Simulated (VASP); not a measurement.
Al24H3NO36: single point with LDA

System: Al24H3NO36, a slab with vacuum.

```xyz
64
Lattice="9.5180 0.0000 0.0000 -4.7590 8.2428 0.0000 0.0000 0.0000 21.5063" Properties=species:S:1:pos:R:3 pbc="T T T"
Al    0.0000    0.0000    4.6652
Al    2.4181    1.3570    6.4614
Al   -0.0375   -0.0230    7.5717
Al    2.3795    1.3738    2.5000
Al    0.0000    2.7476    4.1760
Al   -0.0262    2.7799    6.7986
Al   -2.3795    4.1214    4.6652
Al    0.0150    5.4830    6.5742
Al   -2.4066    4.1267    7.8043
Al    0.0000    5.4952    2.5000
Al   -2.3795    6.8690    4.1760
Al   -2.3874    6.8687    6.8407
Al    4.7590    0.0000    4.6652
Al    7.1209    1.3835    6.5796
Al    4.7620    0.0051    7.8087
Al    7.1385    1.3738    2.5000
Al    4.7590    2.7476    4.1760
Al    4.7185    2.7654    6.8268
Al    2.3795    4.1214    4.6652
Al    4.7108    5.4681    6.5672
Al    2.4523    4.2794    8.4365
Al    4.7590    5.4952    2.5000
Al    2.3795    6.8690    4.1760
Al    2.3579    6.8282    6.8244
O     1.4574    0.0000    3.3380
O    -0.7287    1.2621    3.3380
O     1.6508    2.8593    3.3380
O     3.8479    1.4360    7.6997
O     1.5990    2.7087    7.7813
O     1.6694    0.0970    7.6877
O    -1.4975    2.7557    5.5519
O     0.7399    1.4551    5.5747
O     0.7415    3.9956    5.5525
O    -0.9221    4.1214    3.3380
O    -3.1082    5.3836    3.3380
O    -0.7287    6.9807    3.3380
O     1.4983    5.5183    7.6776
O    -0.8165    6.7653    7.7222
O    -0.7090    4.1623    7.7259
O    -3.8895    6.9025    5.5908
O    -1.6560    5.5768    5.5618
O    -1.6314    8.1339    5.5325
O     6.2164    0.0000    3.3380
O     4.0303    1.2621    3.3380
O     6.4098    2.8593    3.3380
O     8.6604    1.4675    7.7180
O     6.2999    2.6374    7.7244
O     6.4534    0.0339    7.7187
O     3.2706    2.7370    5.5196
O     5.4846    1.4497    5.5604
O     5.5060    4.0283    5.5513
O     3.8369    4.1214    3.3380
O     1.6508    5.3836    3.3380
O     4.0303    6.9807    3.3380
O     6.2358    5.5759    7.7261
O     3.9209    6.7307    7.7242
O     4.0106    4.1585    7.6740
O     0.8908    6.8856    5.5510
O     3.1089    5.6048    5.5025
O     3.1662    8.1718    5.5986
N     2.3736    4.0207   10.2280
H     1.5516    2.1303    8.5675
H     1.6609    4.4870   10.7828
H     3.2309    3.9866   10.7719
```

```
Program             : VASP 6.6.1
Task                : single point
Functional          : LDA
Potentials or basis : VASP PAW LDA potentials, release 64 (Al, O, N, H)
Cutoff              : 520 eV
k mesh              : 1 × 1 × 1
Occupations         : gaussian, width 0.03 eV
Spin                : no spin polarisation
```

```
Largest force : 6.953 eV/Å
```

Forces on the atoms (eV/Å):
```
Al  -0.056  0.006 -2.830
Al  -0.002  0.037  0.074
Al  -0.010  0.002  0.017
Al   0.053  0.038  6.907
Al  -0.056  0.181 -0.726
Al   0.052  0.033  0.046
Al  -0.075  0.051 -2.304
Al   0.015 -0.011  0.107
Al   0.004  0.001 -0.050
Al   0.015 -0.006  6.953
Al   0.123 -0.089 -0.580
Al   0.007 -0.011  0.041
Al   0.119 -0.048 -2.434
Al  -0.003  0.000  0.095
Al   0.001 -0.006 -0.058
Al  -0.013  0.031  6.938
Al  -0.018 -0.005 -0.523
Al  -0.007  0.004  0.041
Al  -0.044  0.139 -1.795
Al  -0.011 -0.008  0.096
Al  -0.032 -0.083 -0.038
Al  -0.063 -0.027  6.935
Al   0.039 -0.246 -0.540
Al  -0.002 -0.005  0.047
O    1.828  0.484 -0.886
O   -1.322  1.369 -0.888
O   -0.549 -1.978 -1.038
O    0.033 -0.030 -0.384
O   -0.006  0.293 -0.581
O   -0.048  0.013 -0.405
O    0.110  0.035  0.048
O   -0.084  0.041  0.034
O   -0.054 -0.113  0.009
O    1.858  0.502 -1.010
O   -1.385  1.462 -0.924
O   -0.513 -1.915 -1.044
O    0.039 -0.005 -0.256
O   -0.005  0.052 -0.406
O   -0.064 -0.020 -0.404
O    0.084  0.053  0.063
O   -0.081  0.075  0.040
O   -0.035 -0.089  0.037
O    1.973  0.499 -0.920
O   -1.399  1.326 -1.075
O   -0.498 -1.916 -1.021
O    0.048 -0.037 -0.432
O    0.013  0.052 -0.412
O   -0.044 -0.017 -0.412
O    0.127  0.008  0.008
O   -0.085  0.072  0.045
O   -0.024 -0.110  0.037
O    1.938  0.520 -1.102
O   -1.491  1.367 -1.114
O   -0.454 -1.771 -1.004
O    0.046 -0.030 -0.410
O   -0.001  0.038 -0.436
O   -0.032  0.009 -0.248
O    0.109  0.036  0.039
O   -0.081  0.098  0.017
O    0.007 -0.094  0.064
N   -0.014  0.035 -0.486
H    0.005 -0.290  0.353
H   -0.149  0.047  0.041
H    0.167 -0.051  0.045
```

Levels at points of the mesh, in eV from the Fermi level:
```tsv
k point	band 144	band 145	band 146	band 147	band 148	band 149	band 150	band 151	band 152	band 153
(0.00, 0.00, 0.00)	-0.79	-0.77	-0.44	-0.44	-0.06	0.06	0.47	0.48	0.50	3.71
```

It took 12 min on 1 thread of Oxide Virtual Turin-like Processor, on a shared host, peak memory 1.1 GiB.

Caveat: the k points lie up to 0.76 Å⁻¹ apart; there is no dipole correction, which matters where the two faces differ.
